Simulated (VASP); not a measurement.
Set up this calculation in VASP 6.6.1, as the native input.

| Item | Value |
| --- | --- |
| Task | single point |
| Functional | PBEsol |
| Potentials or basis | VASP PAW PBE potentials, release 64 (Cu, H) |
| Cutoff | 520 eV |
| k mesh | 3 × 3 × 5 |
| Occupations | fermi-dirac, width 0.1 eV |
| Spin | no spin polarisation |
| Dipole correction | no |
| Further INCAR settings | ALGO = Normal; EDIFF = 1e-06; NBANDS = 30 |

The structure of Cu4H lies in POSCAR:

```
Cu4H
1.0
    0.0000000000      3.6150000000      3.6150000000
    3.6150000000      0.0000000000      3.6150000000
    1.8075000000      1.8075000000      0.0000000000
Cu H
4 1
Direct
    0.0000000000      0.0000000000      0.0000000000
    0.0000000000      0.5000000000      0.0000000000
    0.5000000000      0.0000000000      0.0000000000
    0.5000000000      0.5000000000      0.0000000000
    0.0063334716      0.3276363762      0.6655045643
```

The input as run:

INCAR

```
SYSTEM = Cu4H
ALGO = Normal
EDIFF = 1E-6
ENCUT = 520
GGA = PS
GGA_COMPAT = .FALSE.
ISIF = 2
ISMEAR = -1
LASPH = .TRUE.
LCHARG = .TRUE.
LELF = .TRUE.
LREAL = .FALSE.
LVHAR = .TRUE.
LWAVE = .FALSE.
NBANDS = 30
NELM = 120
PREC = Accurate
SIGMA = 0.1
```

KPOINTS

```
k-points
0
G
  3 3 5
  0 0 0
```

Potentials or basis: VASP PAW PBE potentials, release 64 (Cu, H).

Launch:

```console
$ cat potpaw_PBE.64/Cu/POTCAR potpaw_PBE.64/H/POTCAR > POTCAR
$ mpirun -np 1 vasp_std > vasp.out
```

It gave:

The pressure is 11.8 GPa and the largest force is 2.317 eV/Å. The band gap on the k mesh is zero (an odd number of electrons rules out a gap without spin polarisation).

Caveat: the k points lie up to 0.60 Å⁻¹ apart, too coarse for converged energies and pressures of a metal; the PAW data sets were made with another functional, which shifts forces and pressure a little.

Wall time 50 s on 1 thread of Intel Xeon 8481C, with other jobs on the host, peak memory 0.19 GiB.
